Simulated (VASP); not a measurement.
# Na (Im-3m) in VASP: further runs

Runs on Na. Level: PBEsol+D3(BJ). Tasks: single point.

Program: VASP 6.6.1. These are calculated values, not measurements. Logs are shortened: lines on timing, memory, paths and dates and some standing lists are left out, and cuts for length are marked.

### 1 The cell of the first run

Symmetry: Im-3m, No. 229, cubic system. The conventional cell has a = 2.684 Å, b = 2.684 Å, c = 2.684 Å, α = 90.00°, β = 90.00°, γ = 90.00°. Within 3.1 Å of Na (site symmetry m-3m) lie 14 Na at 2.32 to 2.68 Å.

### 2 Single point, PBEsol+D3(BJ)

Input file INCAR:

```
ALGO = Normal
EDIFF = 1E-6
ENCUT = 500
GGA = PS
GGA_COMPAT = F
ISIF = 2
ISMEAR = 0
IVDW = 12
LASPH = T
LCHARG = T
LELF = T
LREAL = F
LVHAR = T
LWAVE = F
NBANDS = 10
NELM = 120
PREC = Accurate
SIGMA = 0.1
```

Input file KPOINTS:

```
k-points
0
Gamma
  22 22 22
```

Input file POSCAR:

```
Na
1.0
   -1.3419719143      1.3419719143      1.3419719143
    1.3419719143     -1.3419719143      1.3419719143
    1.3419719143      1.3419719143     -1.3419719143
Na
1
Direct
    0.0000000000      0.0000000000      0.0000000000
```

Potentials or basis: VASP PAW PBE potentials, release 64 (Na_pv).

Command:

```bash
cat potpaw_PBE.64/Na_pv/POTCAR > POTCAR
mpirun -np 1 vasp_std > vasp.out
```

OUTCAR:

```text
EDIFF = 1E-6
   ENCUT = 500
   GGA = PS
   ISIF = 2
   ISMEAR = 0
   IVDW = 12
   LASPH = T
   LREAL = F
   NELM = 120
   PREC = Accurate
 IVDW          = 12

 ion  position               nearest neighbor table
   1  0.000  0.000  0.000-

  LATTYP: Found a body centered cubic cell.
 ALAT       =     2.6839438286

  Lattice vectors:

 A1 = (  -1.3419719143,   1.3419719143,   1.3419719143)
 A2 = (   1.3419719143,  -1.3419719143,   1.3419719143)
 A3 = (   1.3419719143,   1.3419719143,  -1.3419719143)

Analysis of symmetry for initial positions (statically):
=====================================================================
 Subroutine PRICEL returns:
 Original cell was already a primitive cell.

 Routine SETGRP: Setting up the symmetry group for a
 body centered cubic supercell.

 Subroutine GETGRP returns: Found 48 space group operations
 (whereof 48 operations were pure point group operations)
 out of a pool of 48 trial point group operations.

The static configuration has the point symmetry O_h .

Analysis of symmetry for dynamics (positions and initial velocities):
=====================================================================
 Subroutine PRICEL returns:
 Original cell was already a primitive cell.

 Routine SETGRP: Setting up the symmetry group for a
 body centered cubic supercell.

 Subroutine GETGRP returns: Found 48 space group operations
 (whereof 48 operations were pure point group operations)
 out of a pool of 48 trial point group operations.

The dynamic configuration has the point symmetry O_h .

 Subroutine INISYM returns: Found 48 space group operations
 (whereof 48 operations are pure point group operations),
 and found     1 'primitive' translations

----------------------------------------------------------------------------------------

                                     Primitive cell

  volume of cell :       9.6670

  direct lattice vectors                    reciprocal lattice vectors
    -1.341971914  1.341971914  1.341971914     0.000000000  0.372586039  0.372586039
     1.341971914 -1.341971914  1.341971914     0.372586039  0.000000000  0.372586039
     1.341971914  1.341971914 -1.341971914     0.372586039  0.372586039  0.000000000

  length of vectors
     2.324363538  2.324363538  2.324363538     0.526916230  0.526916230  0.526916230

  position of ions in fractional coordinates (direct lattice)
     0.000000000  0.000000000  0.000000000

  ion indices of the primitive-cell ions
   primitive index   ion index
                 1           1

----------------------------------------------------------------------------------------

 KPOINTS: k-points

Automatic generation of k-mesh.
 Grid dimensions read from file:
 generate k-points for:   22   22   22

 Generating k-lattice:

  Cartesian coordinates                     Fractional coordinates (reciprocal lattice)
     0.000000000  0.016935729  0.016935729     0.045454545  0.000000000  0.000000000
     0.016935729  0.000000000  0.016935729     0.000000000  0.045454545  0.000000000
     0.016935729  0.016935729  0.000000000     0.000000000  0.000000000  0.045454545

  Length of vectors
     0.023950738  0.023950738  0.023950738

  Shift w.r.t. Gamma in fractional coordinates (k-lattice)
     0.000000000  0.000000000  0.000000000

 Subroutine IBZKPT returns following result:
 ===========================================

 Found    328 irreducible k-points:

 Following reciprocal coordinates:
            Coordinates               Weight
  0.000000  0.000000  0.000000      1.000000
  0.045455  0.000000  0.000000     12.000000
  0.090909  0.000000  0.000000     12.000000
  0.136364  0.000000  0.000000     12.000000
  0.181818  0.000000  0.000000     12.000000
  0.227273  0.000000  0.000000     12.000000
[... 16 lines left out ...]
  0.090909  0.090909  0.000000     24.000000
  0.136364  0.090909  0.000000     48.000000
 [... further k-points ...]
   k-points           NKPTS =    328   k-points in BZ     NKDIM =    328   number of bands    NBANDS=     10
   number of dos      NEDOS =    301   number of ions     NIONS =      1
   total plane-waves  NPLWV =   5832
   dimension x,y,z NGX =    18 NGY =   18 NGZ =   18
   dimension x,y,z NGXF=    36 NGYF=   36 NGZF=   36
   ions per type =               1
   NGX,Y,Z   is equivalent  to a cutoff of  12.87, 12.87, 12.87 a.u.
   NGXF,Y,Z  is equivalent  to a cutoff of  25.75, 25.75, 25.75 a.u.
 SYSTEM =  unknown system
   PREC   = accura    normal or accurate (medium, high low for compatibility)
   ISTART =      0    job   : 0-new  1-cont  2-samecut
   ICHARG =      2    charge: 1-file 2-atom 10-const
   ISPIN  =      1    spin polarized calculation?
   LNONCOLLINEAR =      F non collinear calculations
   LSORBIT =      F    spin-orbit coupling
   LASPH  =      T    aspherical Exc in radial PAW
   ENCUT  =  500.0 eV  36.75 Ry    6.06 a.u.   4.24  4.24  4.24*2*pi/ulx,y,z
   NELM   =    120;   NELMIN=  2; NELMDL= -5     # of ELM steps
   EDIFF  = 0.1E-05   stopping-criterion for ELM
   LREAL  =      F    real-space projection
   EDIFFG = 0.1E-04   stopping-criterion for IOM
   NSW    =      0    number of steps for IOM
   IBRION =     -1    ionic relax: 0-MD 1-quasi-New 2-CG
   NFREE  =      0    steps in history (QN), initial steepest desc. (CG)
   ISIF   =      2    stress and relaxation
   ISYM   =      2    0-nonsym 1-usesym 2-fastsym
   POTIM  = 0.5000    time-step for ionic-motion
   TEBEG  =    0.0;   TEEND  =   0.0 temperature during run
   PSTRESS=    0.0 pullay stress
   NELECT =       7.0000    total number of electrons
   NUPDOWN=      -1.0000    fix difference up-down
   EMIN   =  10.00;   EMAX   =-10.00  energy-range for DOS
   EFERMI =   0.00;   METHOD = LEGACY
   ISMEAR =     0;   SIGMA  =   0.10  broadening in eV -4-tet -1-fermi 0-gaus
   EFERMI_NEDOS =   21; number of points for ismear=-14 and -15
   IALGO  =     38    algorithm
   IMIX   =      4    mixing-type and parameters
     AMIX     =   0.40;   BMIX     =  1.00
     AMIX_MAG =   1.60;   BMIX_MAG =  1.00
  volume/ion in A,a.u.               =       9.67        65.24
  Fermi-wavevector in a.u.,A,eV,Ry     =   1.470091  2.778068 29.404452  2.161166
  Thomas-Fermi vector in A             =   2.585389
   LORBIT       =      0    0 simple, 1 ext, 2 COOP (PROOUT), +10 PAW based schemes
   GGA     = PS    functional components
   LHFCALC =     F    Hartree Fock is set to
   AEXX    =    0.0000 exact exchange contribution
   IVDW    =    12    specifies the selected vdW correction
   LEPSILON=     F    determine dielectric tensor
   LRPA    =     F    only Hartree local field effects (RPA)
 non-spin polarized calculation
 Gauss-broadening in eV      SIGMA  =   0.10
  energy-cutoff  :      500.00
  volume of cell :        9.67
 maximum number of plane-waves:       253
 NGX is ok and might be reduce to    18

 number of electron       6.9999997 magnetization

 Free energy of the ion-electron system (eV)
  ---------------------------------------------------
  ext. energy  EPLUGINS =         0.00000000
  ---------------------------------------------------
  free energy    TOTEN  =         2.16580650 eV

  energy without entropy =        2.16690850  energy(sigma->0) =        2.16635750

 E-fermi :   9.3964     XC(G=0): -11.5677

 val. band max:        9.3510666120   @ k =  -0.3636   0.4091   0.1818
 cond. band min:       9.4317713726   @ k =  -0.4091   0.4545   0.0455
 fundamental gap:      0.0807047606
 Fermi energy:         9.3964126039

 k-point     1 :       0.0000    0.0000    0.0000
  band No.  band energies     occupation
      1     -17.0633      2.00000
      2     -17.0633      2.00000
      3     -17.0633      2.00000
      4       1.8117      2.00000
      5      31.9129      0.00000
      6      31.9129      0.00000
      7      31.9129      0.00000
      8      34.4997      0.00000
      9      34.4997      0.00000
     10      36.0755      0.00000

 k-point     2 :       0.0455    0.0000    0.0000
  band No.  band energies     occupation
      1     -17.1047      2.00000
      2     -17.0726      2.00000
      3     -17.0641      2.00000
      4       1.9179      2.00000
      5      30.9740      0.00000
      6      31.2638      0.00000
      7      31.9468      0.00000
      8      33.5150      0.00000
      9      33.8124      0.00000
     10      36.8988      0.00000

 k-point     3 :       0.0909    0.0000    0.0000
  band No.  band energies     occupation
      1     -17.2238      2.00000
      2     -17.0994      2.00000
      3     -17.0662      2.00000
      4       2.2314      2.00000
      5      28.6853      0.00000
      6      30.0104      0.00000
      7      32.0460      0.00000
      8      32.8142      0.00000
      9      33.3715      0.00000
     10      38.3663      0.00000

 k-point     4 :       0.1364    0.0000    0.0000
  band No.  band energies     occupation
      1     -17.4068      2.00000
      2     -17.1416      2.00000
      3     -17.0697      2.00000
      4       2.7376      2.00000
      5      26.2279      0.00000
      6      28.7079      0.00000
      7      31.9138      0.00000
      8      32.2007      0.00000
      9      33.5867      0.00000
     10      39.9725      0.00000
[... 222 lines left out ...]
 k-point    22 :       0.4545    0.0455    0.0000
  band No.  band energies     occupation
      1     -18.8141      2.00000
      2     -17.5180      2.00000
      3     -17.1149      2.00000
      4      10.6154      0.00000
      5      12.0766      0.00000
      6      23.0406      0.00000
      7      29.4529      0.00000
      8      32.8711      0.00000
      9      35.2234      0.00000
     10      40.7615      0.00000

 k-point    23 :       0.0909    0.0909    0.0000
  band No.  band energies     occupation
      1     -17.5034      2.00000
      2     -17.1437      2.00000
      3     -17.0987      2.00000
      4       3.0326      2.00000
      5      25.6526      0.00000
      6      27.0226      0.00000
      7      32.0451      0.00000
      8      32.1913      0.00000
      9      34.6285      0.00000
     10      38.8716      0.00000

 k-point    24 :       0.1364    0.0909    0.0000
  band No.  band energies     occupation
      1     -17.7090      2.00000
      2     -17.1970      2.00000
      3     -17.1110      2.00000
      4       3.6974      2.00000
      5      23.6390      0.00000
      6      25.7556      0.00000
      7      31.7688      0.00000
      8      32.2601      0.00000
      9      34.9910      0.00000
     10      40.2891      0.00000

 [... further k-points ...]

------------------------ aborting loop because EDIFF is reached ----------------------------------------

 Edisp (eV)   -0.61091

 E8    (eV) :    -0.4339

  FORCE on cell =-STRESS in cart. coord.  units (eV):
  Direction    XX          YY          ZZ          XY          YZ          ZX
  --------------------------------------------------------------------------------------
  -------------------------------------------------------------------------------------
  Total       7.29623     7.29623     7.29623    -0.00000    -0.00000     0.00000
  in kB    1209.25710  1209.25710  1209.25710    -0.00000    -0.00000     0.00000
  external pressure =     1209.26 kB  Pullay stress =        0.00 kB

 VOLUME and BASIS-vectors are now :
 -----------------------------------------------------------------------------
  energy-cutoff  :      500.00
  volume of cell :        9.67
      direct lattice vectors                 reciprocal lattice vectors
    -1.341971914  1.341971914  1.341971914     0.000000000  0.372586039  0.372586039
     1.341971914 -1.341971914  1.341971914     0.372586039  0.000000000  0.372586039
     1.341971914  1.341971914 -1.341971914     0.372586039  0.372586039  0.000000000

 POSITION                                       TOTAL-FORCE (eV/Angst)
 -----------------------------------------------------------------------------------
      0.00000      0.00000      0.00000        -0.000000      0.000000     -0.000000
 -----------------------------------------------------------------------------------
    total drift:                                0.000000      0.000000      0.000000

  FREE ENERGIE OF THE ION-ELECTRON SYSTEM (eV)
  ---------------------------------------------------
  free  energy   TOTEN  =         1.5548916796 eV

  energy  without entropy=        1.5559936719  energy(sigma->0) =        1.55544268
```

Wall time 41 s (1 thread of Intel Xeon 8481C, shared host); peak memory 0.14 GiB.

Results:

```yaml
Free_energy: 1.5549 eV
Pressure: 120.9 GPa
Band_gap_on_the_k_mesh: zero (an odd number of electrons rules out a gap without spin polarisation)
Dispersion_energy_per_atom: -0.611 eV
```

Caveat: the cell stands under pressure; the PAW data sets were made with another functional, which shifts forces and pressure a little.

### 3 Single point, PBEsol+D3(BJ)

This run uses another cell than the first one, of 8.05 Å³/atom.

Input file INCAR:

```
ALGO = Normal
EDIFF = 1E-6
ENCUT = 500
GGA = PS
GGA_COMPAT = False
ISIF = 2
ISMEAR = 0
IVDW = 12
LASPH = True
LCHARG = False
LREAL = False
LWAVE = False
NBANDS = 10
NELM = 120
PREC = Accurate
SIGMA = 0.1
```

KPOINTS is that of step 2.

Input file POSCAR:

```
Na
1.0
   -1.2624779104      1.2624779104      1.2624779104
    1.2624779104     -1.2624779104      1.2624779104
    1.2624779104      1.2624779104     -1.2624779104
Na
1
Direct
    0.0000000000      0.0000000000      0.0000000000
```

Potentials or basis: VASP PAW PBE potentials, release 64 (Na_pv).

Command:

```bash
cat potpaw_PBE.64/Na_pv/POTCAR > POTCAR
mpirun -np 1 vasp_std > vasp.out
```

OUTCAR:

```text
EDIFF = 1E-6
   ENCUT = 500
   GGA = PS
   ISIF = 2
   ISMEAR = 0
   IVDW = 12
   LASPH = True
   LREAL = False
   NELM = 120
   PREC = Accurate
 IVDW          = 12

 ion  position               nearest neighbor table
   1  0.000  0.000  0.000-

  LATTYP: Found a body centered cubic cell.
 ALAT       =     2.5249558208

  Lattice vectors:

 A1 = (  -1.2624779104,   1.2624779104,   1.2624779104)
 A2 = (   1.2624779104,  -1.2624779104,   1.2624779104)
[... 490 lines left out ...]
      9      39.8149      0.00000
     10      42.0847      0.00000

 [... further k-points ...]

------------------------ aborting loop because EDIFF is reached ----------------------------------------

 Edisp (eV)   -0.73500

 E8    (eV) :    -0.5221

  FORCE on cell =-STRESS in cart. coord.  units (eV):
  Direction    XX          YY          ZZ          XY          YZ          ZX
  --------------------------------------------------------------------------------------
  -------------------------------------------------------------------------------------
  Total      10.13844    10.13844    10.13844     0.00000    -0.00000     0.00000
  in kB    2018.13549  2018.13549  2018.13549     0.00000    -0.00000     0.00000
  external pressure =     2018.14 kB  Pullay stress =        0.00 kB

 VOLUME and BASIS-vectors are now :
 -----------------------------------------------------------------------------
  energy-cutoff  :      500.00
  volume of cell :        8.05
      direct lattice vectors                 reciprocal lattice vectors
    -1.262477910  1.262477910  1.262477910     0.000000000  0.396046533  0.396046533
     1.262477910 -1.262477910  1.262477910     0.396046533  0.000000000  0.396046533
     1.262477910  1.262477910 -1.262477910     0.396046533  0.396046533  0.000000000

 POSITION                                       TOTAL-FORCE (eV/Angst)
 -----------------------------------------------------------------------------------
      0.00000      0.00000      0.00000        -0.000000      0.000000     -0.000000
 -----------------------------------------------------------------------------------
    total drift:                                0.000000      0.000000     -0.000000

  FREE ENERGIE OF THE ION-ELECTRON SYSTEM (eV)
  ---------------------------------------------------
  free  energy   TOTEN  =         3.1407174766 eV

  energy  without entropy=        3.1417510256  energy(sigma->0) =        3.14123425
```

It took 15 s on 1 thread of Intel Xeon 8481C, shared host; peak memory 0.14 GiB.

Results:

| Property | Result |
| --- | --- |
| Free energy | 3.1407 eV |
| Pressure | 201.8 GPa |
| Band gap on the k mesh | zero (an odd number of electrons rules out a gap without spin polarisation) |
| Dispersion energy per atom | -0.735 eV |

Caveat: the cell stands under pressure; the PAW data sets were made with another functional, which shifts forces and pressure a little.

(Continued in part 2 of 3.)

The gap in the log of VASP goes by the Fermi energy; the results here count the filled bands.